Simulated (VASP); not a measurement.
# AlGa2N3 (P3m1) in VASP: settings compared, part 2 of 2

VASP 6.6.1. The steps go on from the part before.

## Step 3: Single point, PBE

This run uses another cell than the first one, of 11.39 Å³/atom.

The input, INCAR:

```
SYSTEM = AlGa2N3
PREC = Accurate ; ENCUT = 520
EDIFF = 1E-6 ; ISMEAR = -1
SIGMA = 0.02 ; LREAL = .False.
LASPH = .True. ; NELM = 100
ALGO = Normal ; ISIF = 2
LWAVE = .False. ; LCHARG = .False.
GGA = PE ; NBANDS = 31
```

The input, KPOINTS:

```
regular mesh
0
Gamma
  12 12 4
  0 0 0
```

The input, POSCAR:

```
AlGa2N3
1.0
    3.1818792281      0.0000000000      0.0000000000
   -1.5909396140      2.7555882433      0.0000000000
    0.0000000000      0.0000000000      7.7951552348
Al Ga N
1 2 3
Direct
    0.0000000000      0.0000000000     -0.0002514523
    0.6666666667      0.3333333333      0.6694288512
    0.3333333333      0.6666666667      0.3307365447
    0.6666666667      0.3333333333      0.9236553816
    0.3333333333      0.6666666667      0.5829835648
    0.0000000000      0.0000000000      0.2434471100
```

Potentials or basis: VASP PAW PBE potentials, release 64 (Al, Ga_d, N).

The run is started by

```sh
$ cat potpaw_PBE.64/Al/POTCAR potpaw_PBE.64/Ga_d/POTCAR potpaw_PBE.64/N/POTCAR > POTCAR
$ mpirun -np 1 vasp_std > vasp.out
```

OUTCAR:

```text
SYSTEM = AlGa2N3
   PREC = Accurate
   ENCUT = 520
   EDIFF = 1E-6
   ISMEAR = -1
   LREAL = .False.
   LASPH = .True.
   NELM = 100
   ISIF = 2
   GGA = PE

 ion  position               nearest neighbor table
   1  0.000  0.000  1.000-   6 1.90   4 1.93   4 1.93   4 1.93
   2  0.667  0.333  0.669-   5 1.96   5 1.96   5 1.96   4 1.98
   3  0.333  0.667  0.331-   6 1.96   6 1.96   6 1.96   5 1.97
   4  0.667  0.333  0.924-   1 1.93   1 1.93   1 1.93   2 1.98
   5  0.333  0.667  0.583-   2 1.96   2 1.96   2 1.96   3 1.97
   6  0.000  0.000  0.243-   1 1.90   3 1.96   3 1.96   3 1.96

  LATTYP: Found a hexagonal cell.
 ALAT       =     3.1818792281
 C/A-ratio  =     2.4498589280

  Lattice vectors:

 A1 = (   3.1818792281,   0.0000000000,   0.0000000000)
 A2 = (  -1.5909396140,   2.7555882433,   0.0000000000)
 A3 = (   0.0000000000,   0.0000000000,   7.7951552348)

Analysis of symmetry for initial positions (statically):
=====================================================================
 Subroutine PRICEL returns:
 Original cell was already a primitive cell.

 Routine SETGRP: Setting up the symmetry group for a
 hexagonal supercell.

 Subroutine GETGRP returns: Found  6 space group operations
 (whereof  6 operations were pure point group operations)
 out of a pool of 24 trial point group operations.

The static configuration has the point symmetry C_3v.

Analysis of symmetry for dynamics (positions and initial velocities):
=====================================================================
 Subroutine PRICEL returns:
 Original cell was already a primitive cell.

 Routine SETGRP: Setting up the symmetry group for a
 hexagonal supercell.

 Subroutine GETGRP returns: Found  6 space group operations
 (whereof  6 operations were pure point group operations)
 out of a pool of 24 trial point group operations.

The dynamic configuration has the point symmetry C_3v.

 Subroutine INISYM returns: Found  6 space group operations
 (whereof  6 operations are pure point group operations),
 and found     1 'primitive' translations

----------------------------------------------------------------------------------------

                                     Primitive cell

  volume of cell :      68.3475

  direct lattice vectors                    reciprocal lattice vectors
     3.181879228  0.000000000  0.000000000     0.314279685  0.181449460  0.000000000
    -1.590939614  2.755588243  0.000000000     0.000000000  0.362898921  0.000000000
     0.000000000  0.000000000  7.795155235     0.000000000  0.000000000  0.128284809

  length of vectors
     3.181879228  3.181879228  7.795155235     0.362898921  0.362898921  0.128284809

  position of ions in fractional coordinates (direct lattice)
     0.000000000  0.000000000  0.999748548
     0.666666667  0.333333333  0.669428851
     0.333333333  0.666666667  0.330736545
     0.666666667  0.333333333  0.923655382
     0.333333333  0.666666667  0.582983565
     0.000000000  0.000000000  0.243447110

  ion indices of the primitive-cell ions
   primitive index   ion index
                 1           1
                 2           2
                 3           3
                 4           4
                 5           5
                 6           6

----------------------------------------------------------------------------------------

 KPOINTS: regular mesh

Automatic generation of k-mesh.
 Grid dimensions read from file:
 generate k-points for:   12   12    4

 Generating k-lattice:

  Cartesian coordinates                     Fractional coordinates (reciprocal lattice)
     0.026189974  0.015120788  0.000000000     0.083333333  0.000000000  0.000000000
     0.000000000  0.030241577  0.000000000     0.000000000  0.083333333  0.000000000
     0.000000000  0.000000000  0.032071202     0.000000000  0.000000000  0.250000000

  Length of vectors
     0.030241577  0.030241577  0.032071202

  Shift w.r.t. Gamma in fractional coordinates (k-lattice)
     0.000000000  0.000000000  0.000000000

 Subroutine IBZKPT returns following result:
 ===========================================

 Found     69 irreducible k-points:

 Following reciprocal coordinates:
            Coordinates               Weight
  0.000000  0.000000  0.000000      1.000000
  0.083333 -0.000000  0.000000      6.000000
  0.166667 -0.000000  0.000000      6.000000
  0.250000 -0.000000  0.000000      6.000000
  0.333333 -0.000000  0.000000      6.000000
  0.416667 -0.000000  0.000000      6.000000
[... 16 lines left out ...]
  0.166667 -0.000000  0.250000      6.000000
  0.000000  0.166667  0.250000      6.000000
 [... further k-points ...]
   k-points           NKPTS =     69   k-points in BZ     NKDIM =     69   number of bands    NBANDS=     31
   number of dos      NEDOS =    301   number of ions     NIONS =      6
   total plane-waves  NPLWV =  34560
   dimension x,y,z NGX =    24 NGY =   24 NGZ =   60
   dimension x,y,z NGXF=    48 NGYF=   48 NGZF=  120
   ions per type =               1   2   3
   NGX,Y,Z   is equivalent  to a cutoff of  12.54, 12.54, 12.80 a.u.
   NGXF,Y,Z  is equivalent  to a cutoff of  25.08, 25.08, 25.59 a.u.
 SYSTEM =  AlGa2N3
   PREC   = accura    normal or accurate (medium, high low for compatibility)
   ISTART =      0    job   : 0-new  1-cont  2-samecut
   ICHARG =      2    charge: 1-file 2-atom 10-const
   ISPIN  =      1    spin polarized calculation?
   LNONCOLLINEAR =      F non collinear calculations
   LSORBIT =      F    spin-orbit coupling
   LASPH  =      T    aspherical Exc in radial PAW
   ENCUT  =  520.0 eV  38.22 Ry    6.18 a.u.   5.92  5.92 14.49*2*pi/ulx,y,z
   NELM   =    100;   NELMIN=  2; NELMDL= -5     # of ELM steps
   EDIFF  = 0.1E-05   stopping-criterion for ELM
   LREAL  =      F    real-space projection
   EDIFFG = 0.1E-04   stopping-criterion for IOM
   NSW    =      0    number of steps for IOM
   IBRION =     -1    ionic relax: 0-MD 1-quasi-New 2-CG
   NFREE  =      0    steps in history (QN), initial steepest desc. (CG)
   ISIF   =      2    stress and relaxation
   ISYM   =      2    0-nonsym 1-usesym 2-fastsym
   POTIM  = 0.5000    time-step for ionic-motion
   TEBEG  =    0.0;   TEEND  =   0.0 temperature during run
   PSTRESS=    0.0 pullay stress
   NELECT =      44.0000    total number of electrons
   NUPDOWN=      -1.0000    fix difference up-down
   EMIN   =  10.00;   EMAX   =-10.00  energy-range for DOS
   EFERMI =   0.00;   METHOD = LEGACY
   ISMEAR =    -1;   SIGMA  =   0.02  broadening in eV -4-tet -1-fermi 0-gaus
   EFERMI_NEDOS =   21; number of points for ismear=-14 and -15
   IALGO  =     38    algorithm
   IMIX   =      4    mixing-type and parameters
     AMIX     =   0.40;   BMIX     =  1.00
     AMIX_MAG =   1.60;   BMIX_MAG =  1.00
  volume/ion in A,a.u.               =      11.39        76.87
  Fermi-wavevector in a.u.,A,eV,Ry     =   1.413573  2.671265 27.186993  1.998188
  Thomas-Fermi vector in A             =   2.535204
   LORBIT       =      0    0 simple, 1 ext, 2 COOP (PROOUT), +10 PAW based schemes
   GGA     = PE    functional components
[... 5 lines left out ...]
 non-spin polarized calculation
  energy-cutoff  :      520.00
  volume of cell :       68.35
 maximum number of plane-waves:      1864
   NGX = 11   NGY = 11   NGZ = 29

 number of electron      44.0000005 magnetization

 Free energy of the ion-electron system (eV)
  ---------------------------------------------------
  ext. energy  EPLUGINS =         0.00000000
  ---------------------------------------------------
  free energy    TOTEN  =       -39.11749863 eV

  energy without entropy =      -39.11749863  energy(sigma->0) =      -39.11749863

 E-fermi :   5.7901     XC(G=0): -11.3114

 val. band max:        5.3589919214   @ k =   0.0000   0.0000   0.0000
 cond. band min:       7.5063381888   @ k =   0.0000   0.0000   0.0000
 fundamental gap:      2.1473462674
 Fermi energy:         5.7900633765

 k-point     1 :       0.0000    0.0000    0.0000
  band No.  band energies     occupation
      1     -10.2277      2.00000
      2      -9.5733      2.00000
      3      -9.0716      2.00000
      4      -7.9334      2.00000
      5      -7.9334      2.00000
      6      -7.8622      2.00000
[... 23 lines left out ...]
     30      16.1988      0.00000
     31      16.2030      0.00000
[... 751 lines left out ...]
      1      -9.9130      2.00000
      2      -9.5226      2.00000
      3      -8.9449      2.00000
      4      -7.8930      2.00000
      5      -7.8729      2.00000
      6      -7.8268      2.00000
[... 23 lines left out ...]
     30      15.8321      0.00000
     31      16.1697      0.00000

 [... further k-points ...]
[... 5 lines left out ...]
  --------------------------------------------------------------------------------------
  -------------------------------------------------------------------------------------
  Total       -0.0135120     -0.0135120      0.0024778     -0.0000000      0.0000000     -0.0000000
  in kB       -0.3167438     -0.3167438      0.0580846     -0.0000000      0.0000000     -0.0000000
  external PRESSURE =      -0.1918010 kB  Pullay stress =       0.0000000 kB

 VOLUME and BASIS-vectors are now :
 -----------------------------------------------------------------------------
  energy-cutoff  :      520.00
  volume of cell :       68.35
      direct lattice vectors                 reciprocal lattice vectors
     3.181879228  0.000000000  0.000000000     0.314279685  0.181449460  0.000000000
    -1.590939614  2.755588243  0.000000000     0.000000000  0.362898921  0.000000000
     0.000000000  0.000000000  7.795155235     0.000000000  0.000000000  0.128284809

 POSITION                                       TOTAL-FORCE (eV/Angst)
 -----------------------------------------------------------------------------------
      0.00000      0.00000      7.79320         0.000000     -0.000000      0.003141
      1.59094      0.91853      5.21830         0.000000     -0.000000     -0.004893
     -0.00000      1.83706      2.57814        -0.000000     -0.000000     -0.002847
      1.59094      0.91853      7.20004         0.000000     -0.000000      0.018123
     -0.00000      1.83706      4.54445        -0.000000     -0.000000      0.003294
      0.00000      0.00000      1.89771        -0.000000      0.000000     -0.016819
 -----------------------------------------------------------------------------------
    total drift:                               -0.000002     -0.000000      0.000017

  FREE ENERGIE OF THE ION-ELECTRON SYSTEM (eV)
  ---------------------------------------------------
  free  energy   TOTEN  =       -39.1174986321 eV

  energy  without entropy=      -39.1174986321  energy(sigma->0) =      -39.11749863
```

Wall time 2 min (1 thread of Intel Xeon Platinum 8488C (Sapphire Rapids), shared host); peak memory 0.26 GiB.

What came out:

```yaml
Free_energy: -39.1175 eV
Pressure: 0.0 GPa
Largest_force: 0.018 eV/Å
Band_gap_on_the_k_mesh: 2.15 eV
```

Forces on the atoms (eV/Å):
```
Al   0.000  0.000  0.003
Ga   0.000  0.000 -0.005
Ga   0.000  0.000 -0.003
N    0.000  0.000  0.018
N    0.000  0.000  0.003
N    0.000  0.000 -0.017
```

## Step 4: Single point, r2SCAN

The input, POSCAR:

```
AlGa2N3
1.0
    3.1504248051      0.0000000000      0.0000000000
   -1.5752124025      2.7283479139      0.0000000000
    0.0000000000      0.0000000000      7.7184207117
Al Ga N
1 2 3
Direct
    0.0000000000      0.0000000000     -0.0002595816
    0.6666666667      0.3333333333      0.6691845296
    0.3333333333      0.6666666667      0.3310427079
    0.6666666667      0.3333333333      0.9230950450
    0.3333333333      0.6666666667      0.5830147739
    0.0000000000      0.0000000000      0.2439225251
```

The input, INCAR.step1:

```
ALGO = Normal
EDIFF = 1E-4
ENCUT = 520
GGA = PE
ISMEAR = -1
LASPH = True
LCHARG = False
LREAL = False
LWAVE = True
NBANDS = 31
NELM = 60
PREC = Accurate
SIGMA = 0.02
```

The input, INCAR.step2:

```
ALGO = Normal
EDIFF = 1E-6
ENCUT = 520
ISIF = 2
ISMEAR = -1
ISTART = 1
LASPH = True
LCHARG = False
LMIXTAU = True
LREAL = False
LWAVE = False
METAGGA = R2SCAN
NBANDS = 31
NELM = 60
PREC = Accurate
SIGMA = 0.02
```

The input, KPOINTS:

```
k-points
0
Gamma
  12 12 4
```

The run is started by

```sh
$ cat potpaw_PBE.64/Al/POTCAR potpaw_PBE.64/Ga_d/POTCAR potpaw_PBE.64/N/POTCAR > POTCAR
$ cp INCAR.step1 INCAR
$ mpirun -np 1 vasp_std > vasp.out
$ cp INCAR.step2 INCAR
$ mpirun -np 1 vasp_std > vasp.out
```

Wall time 6.6 min (1 thread of Intel Xeon Platinum 8488C (Sapphire Rapids), shared host); peak memory 0.26 GiB.

It converged, with:

| Quantity | Value |
| --- | --- |
| Free energy | -62.9425 eV |
| Pressure | 0.7 GPa |
| Largest force | 0.075 eV/Å |
| Band gap on the k mesh | 2.81 eV |

Forces on the atoms (eV/Å):
```
Al   0.000  0.000  0.011
Ga   0.000  0.000 -0.002
Ga   0.000  0.000 -0.004
N    0.000  0.000  0.070
N    0.000  0.000  0.000
N    0.000  0.000 -0.075
```

Levels at points of the mesh, in eV from the valence-band top:
```csv
k point,band 19,band 20,band 21,band 22,band 23,band 24,band 25,band 26
"(0.00, 0.00, 0.00)",-0.57,-0.15,0.00,0.00,2.81,5.42,6.27,9.55
"(0.50, 0.00, 0.00)",-2.34,-2.11,-1.53,-1.35,3.69,6.60,6.96,7.53
"(0.00, 0.00, 0.50)",-0.46,-0.46,-0.08,-0.08,4.15,4.56,6.25,9.60
"(0.50, 0.00, 0.50)",-2.35,-2.19,-1.00,-0.96,4.83,5.13,5.83,8.31
```

Caveat: the PAW data sets were made with another functional, which shifts forces and pressure a little.

## Step 5: Single point, r2SCAN

POSCAR is that of step 4.

The input, INCAR.step1:

```
SYSTEM = AlGa2N3
PREC = Accurate
ENCUT = 520
ISMEAR = 0
SIGMA = 0.01
LREAL = .False.
LASPH = .True.
NELM = 60
NBANDS = 31
GGA = PE
ALGO = Normal
EDIFF = 1E-4
LWAVE = .True.
LCHARG = .False.
```

The input, INCAR.step2:

```
SYSTEM = AlGa2N3
PREC = Accurate
ENCUT = 520
EDIFF = 1E-6
ISMEAR = 0
SIGMA = 0.01
LREAL = .False.
LASPH = .True.
NELM = 60
ALGO = Normal
ISIF = 2
LWAVE = .False.
LCHARG = .False.
METAGGA = R2SCAN
LMIXTAU = .True.
NBANDS = 31
ISTART = 1
```

The input, KPOINTS:

```
Automatic mesh
0
Gamma
  12 12 4
  0 0 0
```

The run is started by

```sh
$ cat potpaw_PBE.64/Al/POTCAR potpaw_PBE.64/Ga_d/POTCAR potpaw_PBE.64/N/POTCAR > POTCAR
$ cp INCAR.step1 INCAR
$ mpirun -np 1 vasp_std > vasp.out
$ cp INCAR.step2 INCAR
$ mpirun -np 1 vasp_std > vasp.out
```

It took 6.3 min on 1 thread of Intel Xeon Platinum 8488C (Sapphire Rapids), shared host; peak memory 0.27 GiB.

Results (log left out):

```
Free energy            : -62.9425 eV
Pressure               : 0.7 GPa
Largest force          : 0.075 eV/Å
Band gap on the k mesh : 2.81 eV
```

Forces in eV/Å, atoms in the order of the input:
```
Al   0.000  0.000  0.011
Ga   0.000  0.000 -0.002
Ga   0.000  0.000 -0.004
N    0.000  0.000  0.070
N    0.000  0.000  0.000
N    0.000  0.000 -0.075
```

Levels at points of the mesh, in eV from the valence-band top:
| k point | band 20 | band 21 | band 22 | band 23 | band 24 | band 25 |
| --- | --- | --- | --- | --- | --- | --- |
| (0.00, 0.00, 0.00) | -0.15 | 0.00 | 0.00 | 2.81 | 5.42 | 6.27 |
| (0.50, 0.00, 0.00) | -2.11 | -1.53 | -1.35 | 3.69 | 6.60 | 6.96 |
| (0.00, 0.00, 0.50) | -0.46 | -0.08 | -0.08 | 4.15 | 4.56 | 6.25 |
| (0.50, 0.00, 0.50) | -2.19 | -1.00 | -0.96 | 4.83 | 5.13 | 5.83 |

Caveat: the PAW data sets were made with another functional, which shifts forces and pressure a little.

## Step 6: Relaxation of cell and atoms, PBE

This run uses another cell than the first one, of 9.13 Å³/atom.

The input, INCAR:

```
SYSTEM = AlGa2N3
PREC = Accurate
ENCUT = 600
EDIFF = 1E-6
ISMEAR = -1
SIGMA = 0.02
LREAL = .False.
LASPH = .True.
NELM = 60
ALGO = Normal
ISIF = 3
LWAVE = .False.
LCHARG = .False.
GGA = PE
IBRION = 2
NSW = 80
EDIFFG = -0.005
```

The input, KPOINTS:

```
regular mesh
0
Gamma
  12 12 4
  0 0 0
```

The input, POSCAR:

```
AlGa2N3
1.0
    2.9556631899      0.0000000000      0.0000000000
   -1.4778315949      2.5596794074      0.0000000000
    0.0000000000      0.0000000000      7.2398666667
Al Ga N
1 2 3
Direct
    0.0000000000      0.0000000000      0.0000000000
    0.6666666667      0.3333333333      0.6666666667
    0.3333333333      0.6666666667      0.3333333333
    0.6666666667      0.3333333333      0.9166666667
    0.3333333333      0.6666666667      0.5833333333
    0.0000000000      0.0000000000      0.2500000000
```

Potentials or basis: VASP PAW PBE potentials, release 64 (Al, Ga_d, N).

The run is started by

```sh
$ cat potpaw_PBE.64/Al/POTCAR potpaw_PBE.64/Ga_d/POTCAR potpaw_PBE.64/N/POTCAR > POTCAR
$ mpirun -np 1 vasp_std > vasp.out
```

Run time: 9.2 min. Hardware: 1 thread of Intel Xeon Platinum 8488C (Sapphire Rapids), shared host; peak memory 0.26 GiB.

The run converged. Its results:

```yaml
Free_energy: -39.1089 eV
Relaxed_volume: 11.39 Å³/atom
Relaxed_cell: a = 3.182 Å, b = 3.182 Å, c = 7.795 Å, α = 90.00°, β = 90.00°, γ = 120.00°
Space_group_after_relaxing_to_0.1_Å: P3m1 (No. 156)
Energy_gained_by_relaxing: 379.9 meV/atom
Ionic_steps: 11
Pressure_after_relaxing: 0.0 GPa
Largest_force_after_relaxing: 0.005 eV/Å
Band_gap_on_the_k_mesh: 2.15 eV
```

Forces in eV/Å, atoms in the order of the input:
```
Al   0.000  0.000  0.001
Ga   0.000  0.000  0.003
Ga   0.000  0.000 -0.003
N    0.000  0.000  0.005
N    0.000  0.000 -0.002
N    0.000  0.000 -0.004
```

Step by step:
```tsv
step	energy change (eV)	largest force (eV/Å)	pressure (GPa)	volume (Å³)
1	0.0000	1.6404	63.32	54.77
2	-0.1108	0.5185	-27.12	88.64
3	-2.2676	0.4029	-1.91	69.09
4	-2.2715	0.4038	-0.53	68.54
5	-2.2715	0.4042	0.26	68.25
6	-2.2780	0.1943	0.21	68.25
7	-2.2780	0.1937	0.22	68.25
8	-2.2794	0.0157	-0.22	68.39
9	-2.2794	0.0208	-0.11	68.39
10	-2.2795	0.0069	0.15	68.32
11	-2.2795	0.0049	-0.05	68.34
```

Final structure:
```
Al Ga N
1.0
     3.18157    0.00000    0.00000
    -1.59078    2.75532    0.00000
     0.00000    0.00000    7.79533
Al Ga N
1 2 3
Direct
  0.00000 0.00000 0.99975
  0.66667 0.33333 0.66942
  0.33333 0.66667 0.33071
  0.66667 0.33333 0.92373
  0.33333 0.66667 0.58300
  0.00000 0.00000 0.24337
```

Levels at points of the mesh, in eV from the valence-band top:
```csv
k point,band 18,band 19,band 20,band 21,band 22,band 23,band 24,band 25,band 26
"(0.00, 0.00, 0.00)",-0.53,-0.53,-0.13,0.00,0.00,2.15,4.68,5.42,8.63
"(0.50, 0.00, 0.00)",-2.46,-2.22,-2.02,-1.41,-1.27,3.21,5.82,6.18,6.76
"(0.00, 0.00, 0.50)",-1.08,-0.42,-0.42,-0.09,-0.09,3.51,3.85,5.40,8.68
"(0.50, 0.00, 0.50)",-3.03,-2.18,-2.06,-0.93,-0.89,4.27,4.60,5.03,7.41
```

Caveat: the volume moved by over 15 % at a fixed basis, so the end points are rough.

## Step 7: Overview

| task | level | cell | cutoff (eV) | smearing | gap on the mesh (eV) | pressure (GPa) | largest force (eV/Å) |
| --- | --- | --- | --- | --- | --- | --- | --- |
| single point | PBE | a = 3.150, b = 3.150, c = 7.718 Å, angles 90.0, 90.0, 120.0°, 6 atoms, atomic positions A | 520 | fermi-dirac 0.02 eV | 2.35 | 5.7 | 0.10 |
| single point | PBE | a = 3.182, b = 3.182, c = 7.795 Å, angles 90.0, 90.0, 120.0°, 6 atoms, atomic positions B | 520 | fermi-dirac 0.02 eV | 2.15 | 0.0 | 0.02 |
| single point | r2SCAN | a = 3.150, b = 3.150, c = 7.718 Å, angles 90.0, 90.0, 120.0°, 6 atoms, atomic positions A | 520 | fermi-dirac 0.02 eV | 2.81 | 0.7 | 0.07 |
| single point | r2SCAN | a = 3.150, b = 3.150, c = 7.718 Å, angles 90.0, 90.0, 120.0°, 6 atoms, atomic positions A | 520 | gaussian 0.01 eV | 2.81 | 0.7 | 0.07 |
| relaxation of cell and atoms | PBE | relaxed from a = 2.956, b = 2.956, c = 7.240 Å, angles 90.0, 90.0, 120.0°, 6 atoms, atomic positions C | 600 | fermi-dirac 0.02 eV | 2.15 | 0.0 | - |

Alike in all rows: potentials or basis VASP PAW PBE potentials, release 64 (Al, Ga_d, N); no spin polarisation; k mesh 12 × 12 × 4.

On the cell as given the gap runs from 2.35 eV (PBE) to 2.81 eV (r2SCAN). The pressure there spans 0.7 GPa (r2SCAN) to 5.7 GPa (PBE); a positive pressure means that this level wants a larger cell, a negative one a smaller.

Caveats: the PAW data sets were made with another functional, which shifts forces and pressure a little (at least some runs); the cell stands under pressure (at least some runs); the volume moved by over 15 % at a fixed basis, so the end points are rough (at least some runs).

Absolute energies hang on the potentials; compare differences alone.
